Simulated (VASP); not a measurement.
# CuI (P-3m1) in VASP: single point with PBEsol

Aim: the single point of CuI with PBEsol.

Program: VASP 6.6.1. These are calculated values, not measurements. Logs are shortened: lines on timing, memory, paths and dates and some standing lists are left out, and cuts for length are marked.

### 1 The cell of the first run

The structure is trigonal, space group P-3m1 (No. 164). Conventional cell: a = 4.129 Å, b = 4.129 Å, c = 7.478 Å, α = 90.00°, β = 90.00°, γ = 120.00°. Cu (site symmetry 3m) has 4 I at 2.58 to 2.68 Å and 3 Cu at 2.74 Å within 3.4 Å. Within 3.4 Å of I (site symmetry 3m) lie 4 Cu at 2.58 to 2.68 Å.

### 2 Single point, PBEsol

Input file INCAR:

```
SYSTEM = CuI
  PREC = Accurate
  ENCUT = 600
  EDIFF = 1E-6
  ISMEAR = 1
  SIGMA = 0.05
  LREAL = .FALSE.
  LASPH = .TRUE.
  NELM = 120
  ALGO = Normal
  ISIF = 2
  LWAVE = .FALSE.
  LCHARG = .FALSE.
  GGA = PS
  NBANDS = 26
  GGA_COMPAT = .FALSE.
```

Input file KPOINTS:

```
Automatic mesh
0
G
  3 3 2
  0 0 0
```

Input file POSCAR:

```
CuI
1.0
    4.1286180000      0.0000000000      0.0000000000
   -2.0643090000      3.5754880000      0.0000000000
    0.0000000000      0.0000000000      7.4781060000
Cu I
2 2
Direct
    0.6666666667      0.3333333333      0.5899520000
    0.3333333333      0.6666666667      0.4100480000
    0.3333333333      0.6666666667      0.7547480000
    0.6666666667      0.3333333333      0.2452520000
```

Potentials or basis: VASP PAW PBE potentials, release 64 (Cu, I).

The run is started by

```sh
$ cat potpaw_PBE.64/Cu/POTCAR potpaw_PBE.64/I/POTCAR > POTCAR
$ mpirun -np 1 vasp_std > vasp.out
```

OUTCAR:

```text
SYSTEM = CuI
   PREC = Accurate
   ENCUT = 600
   EDIFF = 1E-6
   ISMEAR = 1
   LREAL = .FALSE.
   LASPH = .TRUE.
   NELM = 120
   ISIF = 2
   GGA = PS

 ion  position               nearest neighbor table
   1  0.667  0.333  0.590-   4 2.58   3 2.68   3 2.68   3 2.68   2 2.74   2 2.74   2 2.74
   2  0.333  0.667  0.410-   3 2.58   4 2.68   4 2.68   4 2.68   1 2.74   1 2.74   1 2.74
   3  0.333  0.667  0.755-   2 2.58   1 2.68   1 2.68   1 2.68
   4  0.667  0.333  0.245-   1 2.58   2 2.68   2 2.68   2 2.68

  LATTYP: Found a hexagonal cell.
 ALAT       =     4.1286180000
 C/A-ratio  =     1.8112855198

  Lattice vectors:

 A1 = (   4.1286180000,   0.0000000000,   0.0000000000)
 A2 = (  -2.0643090000,   3.5754880000,   0.0000000000)
 A3 = (   0.0000000000,   0.0000000000,   7.4781060000)

Analysis of symmetry for initial positions (statically):
=====================================================================
 Subroutine PRICEL returns:
 Original cell was already a primitive cell.

 Routine SETGRP: Setting up the symmetry group for a
 hexagonal supercell.

 Subroutine GETGRP returns: Found 12 space group operations
 (whereof 12 operations were pure point group operations)
 out of a pool of 24 trial point group operations.

The static configuration has the point symmetry D_3d.

Analysis of symmetry for dynamics (positions and initial velocities):
=====================================================================
 Subroutine PRICEL returns:
 Original cell was already a primitive cell.

 Routine SETGRP: Setting up the symmetry group for a
 hexagonal supercell.

 Subroutine GETGRP returns: Found 12 space group operations
 (whereof 12 operations were pure point group operations)
 out of a pool of 24 trial point group operations.

The dynamic configuration has the point symmetry D_3d.

 Subroutine INISYM returns: Found 12 space group operations
 (whereof 12 operations are pure point group operations),
 and found     1 'primitive' translations

----------------------------------------------------------------------------------------

                                     Primitive cell

  volume of cell :     110.3905

  direct lattice vectors                    reciprocal lattice vectors
     4.128618000  0.000000000  0.000000000     0.242211801  0.139841051  0.000000000
    -2.064309000  3.575488000  0.000000000     0.000000000  0.279682102  0.000000000
     0.000000000  0.000000000  7.478106000     0.000000000  0.000000000  0.133723700

  length of vectors
     4.128618000  4.128617939  7.478106000     0.279682098  0.279682102  0.133723700

  position of ions in fractional coordinates (direct lattice)
     0.666666667  0.333333333  0.589952000
     0.333333333  0.666666667  0.410048000
     0.333333333  0.666666667  0.754748000
     0.666666667  0.333333333  0.245252000

  ion indices of the primitive-cell ions
   primitive index   ion index
                 1           1
                 2           2
                 3           3
                 4           4

----------------------------------------------------------------------------------------

 KPOINTS: Automatic mesh

Automatic generation of k-mesh.
 Grid dimensions read from file:
 generate k-points for:    3    3    2

 Generating k-lattice:

  Cartesian coordinates                     Fractional coordinates (reciprocal lattice)
     0.080737267  0.046613684  0.000000000     0.333333333  0.000000000  0.000000000
     0.000000000  0.093227367  0.000000000     0.000000000  0.333333333  0.000000000
     0.000000000  0.000000000  0.066861850     0.000000000  0.000000000  0.500000000

  Length of vectors
     0.093227366  0.093227367  0.066861850

  Shift w.r.t. Gamma in fractional coordinates (k-lattice)
     0.000000000  0.000000000  0.000000000

 Subroutine IBZKPT returns following result:
 ===========================================

 Found      6 irreducible k-points:

 Following reciprocal coordinates:
            Coordinates               Weight
  0.000000  0.000000  0.000000      1.000000
  0.333333  0.000000  0.000000      6.000000
  0.333333  0.333333  0.000000      2.000000
  0.000000  0.000000  0.500000      1.000000
  0.333333  0.000000  0.500000      6.000000
  0.333333  0.333333  0.500000      2.000000
   k-points           NKPTS =      6   k-points in BZ     NKDIM =      6   number of bands    NBANDS=     26
   number of dos      NEDOS =    301   number of ions     NIONS =      4
   total plane-waves  NPLWV =  77760
   dimension x,y,z NGX =    36 NGY =   36 NGZ =   60
   dimension x,y,z NGXF=    72 NGYF=   72 NGZF=  120
   ions per type =               2   2
   NGX,Y,Z   is equivalent  to a cutoff of  14.50, 14.50, 13.34 a.u.
   NGXF,Y,Z  is equivalent  to a cutoff of  28.99, 28.99, 26.68 a.u.
 SYSTEM =  CuI
   PREC   = accura    normal or accurate (medium, high low for compatibility)
   ISTART =      0    job   : 0-new  1-cont  2-samecut
   ICHARG =      2    charge: 1-file 2-atom 10-const
   ISPIN  =      1    spin polarized calculation?
   LNONCOLLINEAR =      F non collinear calculations
   LSORBIT =      F    spin-orbit coupling
   LASPH  =      T    aspherical Exc in radial PAW
   ENCUT  =  600.0 eV  44.10 Ry    6.64 a.u.   8.25  8.25 14.94*2*pi/ulx,y,z
   NELM   =    120;   NELMIN=  2; NELMDL= -5     # of ELM steps
   EDIFF  = 0.1E-05   stopping-criterion for ELM
   LREAL  =      F    real-space projection
[... 7 lines left out ...]
   TEBEG  =    0.0;   TEEND  =   0.0 temperature during run
   PSTRESS=    0.0 pullay stress
   NELECT =      36.0000    total number of electrons
   NUPDOWN=      -1.0000    fix difference up-down
   EMIN   =  10.00;   EMAX   =-10.00  energy-range for DOS
   EFERMI =   0.00;   METHOD = LEGACY
   ISMEAR =     1;   SIGMA  =   0.05  broadening in eV -4-tet -1-fermi 0-gaus
   EFERMI_NEDOS =   21; number of points for ismear=-14 and -15
   IALGO  =     38    algorithm
   IMIX   =      4    mixing-type and parameters
     AMIX     =   0.40;   BMIX     =  1.00
     AMIX_MAG =   1.60;   BMIX_MAG =  1.00
  volume/ion in A,a.u.               =      27.60       186.24
  Fermi-wavevector in a.u.,A,eV,Ry     =   1.126847  2.129433 17.276475  1.269785
  Thomas-Fermi vector in A             =   2.263531
   LORBIT       =      0    0 simple, 1 ext, 2 COOP (PROOUT), +10 PAW based schemes
   GGA     = PS    functional components
   LHFCALC =     F    Hartree Fock is set to
   AEXX    =    0.0000 exact exchange contribution
   IVDW    =     0    specifies the selected vdW correction
   LEPSILON=     F    determine dielectric tensor
   LRPA    =     F    only Hartree local field effects (RPA)
 non-spin polarized calculation
 Methfessel and Paxton  Order N= 1 SIGMA  =   0.05
  energy-cutoff  :      600.00
  volume of cell :      110.39
 maximum number of plane-waves:      3714
 NGX is ok and might be reduce to    36

 number of electron      36.0000006 magnetization

 Free energy of the ion-electron system (eV)
  ---------------------------------------------------
  ext. energy  EPLUGINS =         0.00000000
  ---------------------------------------------------
  free energy    TOTEN  =       -12.47909792 eV

  energy without entropy =      -12.47945164  energy(sigma->0) =      -12.47921583

 E-fermi :   4.1241     XC(G=0):  -9.0975

 val. band max:        4.0823849235   @ k =   0.0000   0.0000   0.0000
 cond. band min:       5.6519478507   @ k =   0.0000   0.0000   0.0000
 fundamental gap:      1.5695629272
 Fermi energy:         4.1241243028

 k-point     1 :       0.0000    0.0000    0.0000
  band No.  band energies     occupation
      1      -9.6438      2.00000
      2      -9.1460      2.00000
      3      -1.5746      2.00000
      4       0.3014      2.00000
      5       0.7336      2.00000
      6       0.7336      2.00000
[... 18 lines left out ...]
     25      10.3093      0.00000
     26      12.0633      0.00000

 k-point     2 :       0.3333    0.0000    0.0000
  band No.  band energies     occupation
      1      -9.1965      2.00000
      2      -8.8870      2.00000
      3      -1.0752      2.00000
      4      -0.5857      2.00000
      5      -0.1544      2.00000
      6       0.4832      2.00000
[... 18 lines left out ...]
     25      11.7763      0.00000
     26      12.6716      0.00000

 k-point     3 :       0.3333    0.3333    0.0000
  band No.  band energies     occupation
      1      -8.8438      2.00000
      2      -8.8438      2.00000
      3      -0.7400      2.00000
      4      -0.7400      2.00000
      5      -0.1885      2.00000
      6      -0.0007      2.00000
[... 18 lines left out ...]
     25      11.4837      0.00000
     26      11.4837      0.00000

 k-point     4 :       0.0000    0.0000    0.5000
  band No.  band energies     occupation
      1      -9.5266      2.00000
      2      -9.2878      2.00000
      3      -0.9762      2.00000
      4      -0.3598      2.00000
      5       0.7079      2.00000
      6       0.7079      2.00000
[... 18 lines left out ...]
     25      10.3739      0.00000
     26      10.4425      0.00000

 k-point     5 :       0.3333    0.0000    0.5000
  band No.  band energies     occupation
      1      -9.1182      2.00000
      2      -8.9726      2.00000
      3      -1.1236      2.00000
      4      -0.7737      2.00000
      5       0.2812      2.00000
      6       0.4365      2.00000
[... 18 lines left out ...]
     25      11.8244      0.00000
     26      12.2437      0.00000

 k-point     6 :       0.3333    0.3333    0.5000
  band No.  band energies     occupation
      1      -8.8419      2.00000
      2      -8.8419      2.00000
      3      -0.9844      2.00000
      4      -0.9844      2.00000
      5      -0.1593      2.00000
      6      -0.0151      2.00000
[... 18 lines left out ...]
     25      12.2952      0.00000
     26      12.3665      0.00000

------------------------ aborting loop because EDIFF is reached ----------------------------------------

  FORCE on cell =-STRESS in cart. coord.  units (eV):
  Direction    XX          YY          ZZ          XY          YZ          ZX
  --------------------------------------------------------------------------------------
  -------------------------------------------------------------------------------------
  Total       -0.2966494     -0.2966494     -1.0407571     -0.0000000      0.0000000     -0.0000000
  in kB       -4.3054879     -4.3054877    -15.1052634     -0.0000000      0.0000000     -0.0000000
  external PRESSURE =      -7.9054130 kB  Pullay stress =       0.0000000 kB

 VOLUME and BASIS-vectors are now :
 -----------------------------------------------------------------------------
  energy-cutoff  :      600.00
  volume of cell :      110.39
      direct lattice vectors                 reciprocal lattice vectors
     4.128618000  0.000000000  0.000000000     0.242211801  0.139841051  0.000000000
    -2.064309000  3.575488000  0.000000000     0.000000000  0.279682102  0.000000000
     0.000000000  0.000000000  7.478106000     0.000000000  0.000000000  0.133723700

 POSITION                                       TOTAL-FORCE (eV/Angst)
 -----------------------------------------------------------------------------------
      2.06431      1.19183      4.41172        -0.000000      0.000000     -0.045425
     -0.00000      2.38366      3.06638        -0.000000     -0.000000      0.045425
     -0.00000      2.38366      5.64409         0.000000     -0.000000     -0.189063
      2.06431      1.19183      1.83402        -0.000000      0.000000      0.189063
 -----------------------------------------------------------------------------------
    total drift:                                0.000000      0.000000     -0.000000

  FREE ENERGIE OF THE ION-ELECTRON SYSTEM (eV)
  ---------------------------------------------------
  free  energy   TOTEN  =       -12.4790979172 eV

  energy  without entropy=      -12.4794516439  energy(sigma->0) =      -12.47921583
```

Run time: 20 s. Hardware: 1 thread of Intel Xeon Platinum 8375C at 2.90GHz (Ice Lake), shared host; peak memory 0.27 GiB.

Results:

- Free energy: -12.4791 eV
- Pressure: -0.8 GPa
- Largest force: 0.189 eV/Å
- Band gap on the k mesh: 1.57 eV

Forces in eV/Å, atoms in the order of the input:
```
Cu   0.000  0.000 -0.045
Cu   0.000  0.000  0.045
I    0.000  0.000 -0.189
I    0.000  0.000  0.189
```

Stress tensor (GPa, compression positive):
```
-0.43  0.00  0.00
 0.00 -0.43  0.00
 0.00  0.00 -1.51
```

Caveat: the k points lie up to 0.59 Å⁻¹ apart; the PAW data sets were made with another functional, which shifts forces and pressure a little; spin-orbit coupling is left out, which moves the levels of the heavy elements; this functional lacks dispersion, which binds layers or chains, so the pressure and a relaxed spacing across them are unreliable.
